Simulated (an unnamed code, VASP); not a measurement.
## Two plane-wave programs on ZrS2

```xyz
3
Lattice="3.7527 0.0000 0.0000 -1.8763 3.1821 0.0000 0.0000 0.0000 5.8569" Properties=species:S:1:pos:R:3 pbc="T T T"
Zr    0.0000    0.0000    0.0000
S     0.0000    2.1306    1.4251
S     1.8763    1.0516    4.4317
```

Change from the starting cell: uniaxial_x strain +2.1%.

Alike in both runs: task single point; functional r2SCAN; k mesh 12 × 12 × 4; no spin polarisation.

|  | VASP | unnamed code |
| --- | --- | --- |
| version | VASP 6.6.1 | unnamed code |
| potentials or method | VASP PAW PBE potentials, release 64 (Zr_sv, S) | plane waves, PAW |
| plane-wave cutoff (eV) | 550 | 500 |
| occupations | gaussian, width 0.01 eV | fixed |
| valence electrons in the cell | 24 | 24 |

|  | VASP | unnamed code | unnamed code less VASP |
| --- | --- | --- | --- |
| gap on the k mesh at the Fermi level (eV) | 1.23 | 1.23 | -0.002 |
| pressure (GPa) | -0.4 | -0.4 | +0.04 |
| traceless stress, the component that is largest in VASP (GPa) | -1.68 | -1.67 | +0.016 |
| rms of the force components (eV/Å) | 0.018 | 0.019 | +0.0010 |

VASP's potentials were made for PBE, not for r2SCAN. Atom by atom the forces differ by 0.001 eV/Å (rms over components).

Run times:

|  | VASP | unnamed code |
| --- | --- | --- |
| wall time | not given | 13 s |
| run on | 1 core | 4 threads |
| processor | virtual AMD Turin | not recorded |
| launch command | `mpirun -np 1 vasp_std > vasp.out` | `dft run input.yaml --threads 4 --pin off --max-ram 3686MiB --backend cpu --events-out ev --progress --plain --runs-dir out` |

Each time is that of a single run on a host shared with other jobs, which can slow it. A run may also have computed things that aren't shown. The unnamed code was a development build.
